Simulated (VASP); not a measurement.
# Ti16SiH6C17 in VASP: single point with PBE+D3(BJ)

Aim: the single point of Ti16SiH6C17 with PBE+D3(BJ).

Program: VASP 6.6.1. These are calculated values, not measurements. Logs are shortened: lines on timing, memory, paths and dates and some standing lists are left out, and cuts for length are marked.

**1. The cell of the first run**

The cell holds a slab with vacuum, 40 atoms: a = 6.069 Å, b = 6.069 Å, c = 26.812 Å, α = 90.00°, β = 90.00°, γ = 90.00°.

**2. Single point, PBE+D3(BJ)**

The input, INCAR:

```
SYSTEM = Ti16SiH6C17
PREC = Accurate
ENCUT = 520
EDIFF = 1E-6
ISMEAR = 0
SIGMA = 0.1
LREAL = Auto
LASPH = .TRUE.
NELM = 120
ALGO = Normal
ISIF = 2
LWAVE = .FALSE.
LCHARG = .FALSE.
LDIPOL = .TRUE.
IDIPOL = 3
DIPOL = 0.5 0.5 0.465
GGA = PE
IVDW = 12
NBANDS = 161
GGA_COMPAT = .FALSE.
NELMDL = -8
```

The input, KPOINTS:

```
Automatic mesh
0
G
  3 3 1
  0 0 0
```

The input, POSCAR:

```
Ti16SiH6C17
1.0
    6.0686302345      0.0000000000      0.0000000000
    0.0000000000      6.0686302345      0.0000000000
    0.0000000000      0.0000000000     26.8121543870
Ti C Si H
16 17 1 6
Direct
    0.2500000000      0.2500000000      0.2983721444
    0.2500000000      0.7500000000      0.2983721444
    0.7500000000      0.2500000000      0.2983721444
    0.7500000000      0.7500000000      0.2983721444
    0.5000000000      0.5000000000      0.3783949865
    0.5000000000      0.0000000000      0.3783949865
    0.0000000000      0.5000000000      0.3783949865
    0.0000000000      0.0000000000      0.3783949865
    0.7510900111      0.7500078003      0.4578014276
    0.7515889619      0.2499993834      0.4580469722
    0.2490802756      0.7500091741      0.4577993117
    0.2483506673      0.2500088441      0.4580609215
    0.0001616644     -0.0007411445      0.5370764210
    0.0001499792      0.5007481026      0.5370805925
    0.5002133563     -0.0009792126      0.5356146894
    0.5002148125      0.5009982027      0.5356119943
    0.5000000000      0.5000000000      0.2983721444
    0.5000000000      0.0000000000      0.2983721444
    0.0000000000      0.5000000000      0.2983721444
    0.0000000000      0.0000000000      0.2983721444
    0.7500000000      0.7500000000      0.3783949865
    0.7500000000      0.2500000000      0.3783949865
    0.2500000000      0.7500000000      0.3783949865
    0.2500000000      0.2500000000      0.3783949865
    0.0000309813     -0.0000422301      0.4578582386
    0.0000219392      0.5000598537      0.4578619419
    0.5000378483      0.0002629508      0.4583787822
    0.5000407324      0.4997522664      0.4583767444
    0.2518001474      0.2500657306      0.5410293564
    0.2519671155      0.7499991393      0.5403624687
    0.7479132580      0.2499932158      0.5410427535
    0.7483587203      0.7500307530      0.5403699778
    1.2569528101      1.2498119302      0.6672684719
    1.0095217207      1.2499114667      0.6250761580
    1.2564235232      1.1017237911      0.6909057675
    1.2545872690      1.3955783305      0.6916073169
    1.4119516440      1.2517931355      0.6460839696
    1.0009598087      1.0041559698      0.6084846916
    1.0005355545      1.4956771074      0.6085227726
    0.8036970501      1.2498404005      0.6560839322
```

Potentials or basis: VASP PAW PBE potentials, release 64 (Ti_sv, C, Si, H).

The run is started by

```bash
$ cat potpaw_PBE.64/Ti_sv/POTCAR potpaw_PBE.64/C/POTCAR potpaw_PBE.64/Si/POTCAR potpaw_PBE.64/H/POTCAR > POTCAR
$ mpirun -np 1 vasp_std > vasp.out
```

OUTCAR:

```text
SYSTEM = Ti16SiH6C17
   PREC = Accurate
   ENCUT = 520
   EDIFF = 1E-6
   ISMEAR = 0
   LREAL = Auto
   LASPH = .TRUE.
   NELM = 120
   ISIF = 2
   GGA = PE
   IVDW = 12
   NELMDL = -8
 IVDW          = 12

 ion  position               nearest neighbor table
   1  0.250  0.250  0.298-  17 2.15  18 2.15  19 2.15  20 2.15  24 2.15
   2  0.250  0.750  0.298-  17 2.15  18 2.15  19 2.15  20 2.15  23 2.15
   3  0.750  0.250  0.298-  17 2.15  18 2.15  19 2.15  20 2.15  22 2.15
   4  0.750  0.750  0.298-  17 2.15  18 2.15  19 2.15  20 2.15  21 2.15
   5  0.500  0.500  0.378-  28 2.14  22 2.15  23 2.15  24 2.15  21 2.15  17 2.15
   6  0.500  0.000  0.378-  27 2.14  22 2.15  23 2.15  24 2.15  21 2.15  18 2.15
   7  0.000  0.500  0.378-  26 2.13  22 2.15  23 2.15  24 2.15  21 2.15  19 2.15
   8  0.000  0.000  0.378-  25 2.13  22 2.15  23 2.15  24 2.15  21 2.15  20 2.15
   9  0.751  0.750  0.458-  21 2.13  26 2.14  25 2.14  28 2.15  27 2.15  32 2.21
  10  0.752  0.250  0.458-  22 2.14  25 2.14  26 2.14  27 2.15  28 2.15  31 2.23
  11  0.249  0.750  0.458-  23 2.13  25 2.14  26 2.14  27 2.15  28 2.15  30 2.21
  12  0.248  0.250  0.458-  24 2.14  25 2.14  26 2.14  27 2.15  28 2.15  29 2.22
  13  0.000  0.999  0.537-  25 2.12  32 2.15  30 2.15  29 2.16  31 2.16  34 2.81
  14  0.000  0.501  0.537-  26 2.12  30 2.15  32 2.15  29 2.16  31 2.16  34 2.81
  15  0.500  0.999  0.536-  27 2.07  32 2.14  30 2.14  31 2.14  29 2.15
  16  0.500  0.501  0.536-  28 2.07  32 2.14  30 2.14  31 2.15  29 2.15
  17  0.500  0.500  0.298-   1 2.15   2 2.15   3 2.15   4 2.15   5 2.15
  18  0.500  0.000  0.298-   1 2.15   2 2.15   3 2.15   4 2.15   6 2.15
  19  0.000  0.500  0.298-   1 2.15   2 2.15   3 2.15   4 2.15   7 2.15
  20  0.000  0.000  0.298-   1 2.15   2 2.15   3 2.15   4 2.15   8 2.15
  21  0.750  0.750  0.378-   9 2.13   6 2.15   7 2.15   8 2.15   5 2.15   4 2.15
  22  0.750  0.250  0.378-  10 2.14   6 2.15   7 2.15   8 2.15   5 2.15   3 2.15
  23  0.250  0.750  0.378-  11 2.13   6 2.15   7 2.15   8 2.15   5 2.15   2 2.15
  24  0.250  0.250  0.378-  12 2.14   6 2.15   7 2.15   8 2.15   5 2.15   1 2.15
  25  0.000  1.000  0.458-  13 2.12   8 2.13  12 2.14  10 2.14   9 2.14  11 2.14
  26  0.000  0.500  0.458-  14 2.12   7 2.13  12 2.14  10 2.14   9 2.14  11 2.14
  27  0.500  0.000  0.458-  15 2.07   6 2.14  11 2.15  10 2.15   9 2.15  12 2.15
  28  0.500  0.500  0.458-  16 2.07   5 2.14  11 2.15  10 2.15   9 2.15  12 2.15
  29  0.252  0.250  0.541-  16 2.15  15 2.15  14 2.16  13 2.16  12 2.22
  30  0.252  0.750  0.540-  16 2.14  15 2.14  13 2.15  14 2.15  11 2.21
  31  0.748  0.250  0.541-  15 2.14  16 2.15  13 2.16  14 2.16  10 2.23
  32  0.748  0.750  0.540-  15 2.14  16 2.14  13 2.15  14 2.15   9 2.21
  33  0.257  0.250  0.667-  37 1.10  36 1.10  35 1.10  34 1.88
  34  0.010  0.250  0.625-  40 1.50  39 1.56  38 1.56  33 1.88  13 2.81  14 2.81
  35  0.256  0.102  0.691-  33 1.10
  36  0.255  0.396  0.692-  33 1.10
  37  0.412  0.252  0.646-  33 1.10
  38  0.001  0.004  0.608-  34 1.56
  39  0.001  0.496  0.609-  34 1.56
  40  0.804  0.250  0.656-  34 1.50

  LATTYP: Found a simple tetragonal cell.
 ALAT       =     6.0686302345
 C/A-ratio  =     4.4181558854

  Lattice vectors:

 A1 = (   6.0686302345,   0.0000000000,   0.0000000000)
 A2 = (   0.0000000000,   6.0686302345,   0.0000000000)
 A3 = (   0.0000000000,   0.0000000000,  26.8121543870)

Analysis of symmetry for initial positions (statically):
=====================================================================
 Subroutine PRICEL returns:
 Original cell was already a primitive cell.

 Routine SETGRP: Setting up the symmetry group for a
 simple tetragonal supercell.

 Subroutine GETGRP returns: Found  1 space group operations
 (whereof  1 operations were pure point group operations)
 out of a pool of 16 trial point group operations.

The static configuration has the point symmetry C_1 .

Analysis of symmetry for dynamics (positions and initial velocities):
=====================================================================
 Subroutine PRICEL returns:
 Original cell was already a primitive cell.

 Routine SETGRP: Setting up the symmetry group for a
 simple tetragonal supercell.

 Subroutine GETGRP returns: Found  1 space group operations
 (whereof  1 operations were pure point group operations)
 out of a pool of 16 trial point group operations.

The dynamic configuration has the point symmetry C_1 .

 Subroutine INISYM returns: Found  1 space group operations
 (whereof  1 operations are pure point group operations),
 and found     1 'primitive' translations

[... 111 lines left out ...]
     0.000000000  0.054927277  0.000000000     0.000000000  0.333333333  0.000000000
     0.000000000  0.000000000  0.037296518     0.000000000  0.000000000  1.000000000

  Length of vectors
     0.054927277  0.054927277  0.037296518

  Shift w.r.t. Gamma in fractional coordinates (k-lattice)
     0.000000000  0.000000000  0.000000000

 Subroutine IBZKPT returns following result:
 ===========================================

 Found      5 irreducible k-points:

 Following reciprocal coordinates:
            Coordinates               Weight
  0.000000  0.000000  0.000000      1.000000
  0.333333  0.000000  0.000000      2.000000
  0.000000  0.333333  0.000000      2.000000
  0.333333  0.333333  0.000000      2.000000
 -0.333333  0.333333  0.000000      2.000000
   k-points           NKPTS =      5   k-points in BZ     NKDIM =      5   number of bands    NBANDS=    161
   number of dos      NEDOS =    301   number of ions     NIONS =     40
   total plane-waves  NPLWV = 460800
   dimension x,y,z NGX =    48 NGY =   48 NGZ =  200
   dimension x,y,z NGXF=    96 NGYF=   96 NGZF=  400
   ions per type =              16  17   1   6
   NGX,Y,Z   is equivalent  to a cutoff of  13.15, 13.15, 12.40 a.u.
   NGXF,Y,Z  is equivalent  to a cutoff of  26.30, 26.30, 24.80 a.u.
 SYSTEM =  Ti16SiH6C17
   PREC   = accura    normal or accurate (medium, high low for compatibility)
   ISTART =      0    job   : 0-new  1-cont  2-samecut
   ICHARG =      2    charge: 1-file 2-atom 10-const
   ISPIN  =      1    spin polarized calculation?
   LNONCOLLINEAR =      F non collinear calculations
   LSORBIT =      F    spin-orbit coupling
   LASPH  =      T    aspherical Exc in radial PAW
   ENCUT  =  520.0 eV  38.22 Ry    6.18 a.u.  11.28 11.28 49.85*2*pi/ulx,y,z
   NELM   =    120;   NELMIN=  2; NELMDL= -8     # of ELM steps
   EDIFF  = 0.1E-05   stopping-criterion for ELM
   LREAL  =      T    real-space projection
   EDIFFG = 0.1E-04   stopping-criterion for IOM
   NSW    =      0    number of steps for IOM
   IBRION =     -1    ionic relax: 0-MD 1-quasi-New 2-CG
   NFREE  =      0    steps in history (QN), initial steepest desc. (CG)
   ISIF   =      2    stress and relaxation
   ISYM   =      2    0-nonsym 1-usesym 2-fastsym
   POTIM  = 0.5000    time-step for ionic-motion
   TEBEG  =    0.0;   TEEND  =   0.0 temperature during run
   PSTRESS=    0.0 pullay stress
   NELECT =     270.0000    total number of electrons
   NUPDOWN=      -1.0000    fix difference up-down
   EMIN   =  10.00;   EMAX   =-10.00  energy-range for DOS
   EFERMI =   0.00;   METHOD = LEGACY
   ISMEAR =     0;   SIGMA  =   0.10  broadening in eV -4-tet -1-fermi 0-gaus
   EFERMI_NEDOS =   21; number of points for ismear=-14 and -15
   IALGO  =     38    algorithm
   IMIX   =      4    mixing-type and parameters
     AMIX     =   0.40;   BMIX     =  1.00
     AMIX_MAG =   1.60;   BMIX_MAG =  1.00
  volume/ion in A,a.u.               =      24.69       166.59
  Fermi-wavevector in a.u.,A,eV,Ry     =   1.062572  2.007970 15.361786  1.129059
  Thomas-Fermi vector in A             =   2.198027
   LORBIT       =      0    0 simple, 1 ext, 2 COOP (PROOUT), +10 PAW based schemes
   GGA     = PE    functional components
   LHFCALC =     F    Hartree Fock is set to
   AEXX    =    0.0000 exact exchange contribution
   IVDW    =    12    specifies the selected vdW correction
   LEPSILON=     F    determine dielectric tensor
   LRPA    =     F    only Hartree local field effects (RPA)
 non-spin polarized calculation
 Gauss-broadening in eV      SIGMA  =   0.10
  energy-cutoff  :      520.00
  volume of cell :      987.45
 maximum number of plane-waves:     26640
 NGX is ok and might be reduce to    48

 dipolmoment           0.000000      0.000000     -0.013852 electrons x Angstroem

 number of electron     270.0000046 magnetization

 dipolmoment           0.000000      0.000000      0.075241 electrons x Angstroem

 Free energy of the ion-electron system (eV)
  ---------------------------------------------------
  ext. energy  EPLUGINS =         0.00000000
  ---------------------------------------------------
  free energy    TOTEN  =      -327.55511412 eV

  energy without entropy =     -327.51269143  energy(sigma->0) =     -327.53390277

 E-fermi :   0.4703     XC(G=0):  -5.3746

 val. band max:        0.4137905593   @ k =  -0.3333   0.3333   0.0000
 cond. band min:       0.4789680096   @ k =   0.0000   0.0000   0.0000
 fundamental gap:      0.0651774503
 Fermi energy:         0.4703148163

 k-point     1 :       0.0000    0.0000    0.0000
  band No.  band energies     occupation
      1     -55.9511      2.00000
      2     -55.9166      2.00000
      3     -55.9160      2.00000
      4     -55.8898      2.00000
      5     -55.8854      2.00000
      6     -55.8359      2.00000
[... 739 lines left out ...]
    146       2.3755      0.00000
    147       2.7443      0.00000
 [bands above 147 left out]

------------------------ aborting loop because EDIFF is reached ----------------------------------------

 vacuum level on the upper side and lower side of the slab       (xc-potential included)         0.015        -0.328

 Edisp (eV)  -11.73234

 E8    (eV) :    -5.1216

  FORCE on cell =-STRESS in cart. coord.  units (eV):
  Direction    XX          YY          ZZ          XY          YZ          ZX
  --------------------------------------------------------------------------------------
  -------------------------------------------------------------------------------------
  Total     -13.99884   -14.11785    -2.20952     0.00259     0.00292    -0.00680
  in kB     -22.71379   -22.90688    -3.58505     0.00421     0.00474    -0.01103
  external pressure =      -16.40 kB  Pullay stress =        0.00 kB

 VOLUME and BASIS-vectors are now :
 -----------------------------------------------------------------------------
  energy-cutoff  :      520.00
  volume of cell :      987.45
      direct lattice vectors                 reciprocal lattice vectors
     6.068630234  0.000000000  0.000000000     0.164781831  0.000000000  0.000000000
     0.000000000  6.068630234  0.000000000     0.000000000  0.164781831  0.000000000
     0.000000000  0.000000000 26.812154387     0.000000000  0.000000000  0.037296518

 POSITION                                       TOTAL-FORCE (eV/Angst)
 -----------------------------------------------------------------------------------
      1.51716      1.51716      8.00000         0.008984     -0.000044      1.532487
      1.51716      4.55147      8.00000         0.015068     -0.000084      1.512203
      4.55147      1.51716      8.00000        -0.011770     -0.000080      1.531285
      4.55147      4.55147      8.00000        -0.017709     -0.000072      1.513256
      3.03432      3.03432     10.14558         0.000781     -0.034828      0.230378
      3.03432      0.00000     10.14558         0.000744      0.034730      0.230302
[... 32 lines left out ...]
      0.00325      3.00808     16.31581         0.002758     -0.010854      0.005751
      4.87734      1.51619     17.59102         0.009777     -0.002321     -0.002788
 -----------------------------------------------------------------------------------
    total drift:                                0.005526      0.004044     -0.136693

  FREE ENERGIE OF THE ION-ELECTRON SYSTEM (eV)
  ---------------------------------------------------
  free  energy   TOTEN  =      -339.2874520106 eV

  energy  without entropy=     -339.2450293173  energy(sigma->0) =     -339.26624066

 vacuum level on the upper side and lower side of the slab         4.893         4.548
```

Wall time 66 min (1 thread of Intel Xeon Platinum 8488C (Sapphire Rapids), shared host); peak memory 1.2 GiB.

What came out:

- Free energy: -339.2875 eV
- Largest force: 1.533 eV/Å
- Band gap on the k mesh: zero (bands 135 and 136 overlap by 0.16 eV)
- Dispersion energy per atom: -0.293 eV

Forces in eV/Å, atoms in the order of the input:
```
Ti   0.009  0.000  1.532
Ti   0.015  0.000  1.512
Ti  -0.012  0.000  1.531
Ti  -0.018  0.000  1.513
Ti   0.001 -0.035  0.230
Ti   0.001  0.035  0.230
Ti   0.004 -0.039  0.141
Ti   0.004  0.039  0.140
Ti  -0.013 -0.001 -0.001
Ti   0.003  0.001  0.001
Ti   0.009  0.000  0.001
Ti  -0.004  0.000  0.004
Ti  -0.002  0.014  0.016
Ti  -0.001 -0.013  0.017
Ti   0.004 -0.009 -0.001
Ti   0.004  0.009 -0.001
C    0.001  0.010 -1.278
C    0.001 -0.010 -1.278
C    0.001  0.000 -1.264
C    0.001  0.000 -1.264
C   -0.016  0.000 -0.468
C   -0.026  0.000 -0.467
C    0.016  0.000 -0.467
C    0.022  0.000 -0.472
C    0.000 -0.002  0.009
C    0.000  0.001  0.008
C    0.001 -0.001 -0.007
C    0.001  0.001 -0.006
C   -0.001 -0.004  0.015
C    0.000  0.001  0.014
C    0.002  0.000  0.013
C    0.005 -0.001  0.015
C    0.021 -0.003  0.014
Si  -0.025  0.001 -0.001
H   -0.001  0.012 -0.003
H   -0.006 -0.003  0.000
H   -0.012 -0.003  0.010
H   -0.002  0.013  0.008
H    0.003 -0.011  0.006
H    0.010 -0.002 -0.003
```

Levels at points of the mesh, in eV from the Fermi level:
| k point | band 131 | band 132 | band 133 | band 134 | band 135 | band 136 | band 137 | band 138 | band 139 | band 140 |
| --- | --- | --- | --- | --- | --- | --- | --- | --- | --- | --- |
| (0.00, 0.00, 0.00) | -0.08 | 0.01 | 0.01 | 0.10 | 0.11 | 0.12 | 0.56 | 0.56 | 0.69 | 1.41 |

The gap in the log of VASP goes by the Fermi energy; the results here count the filled bands.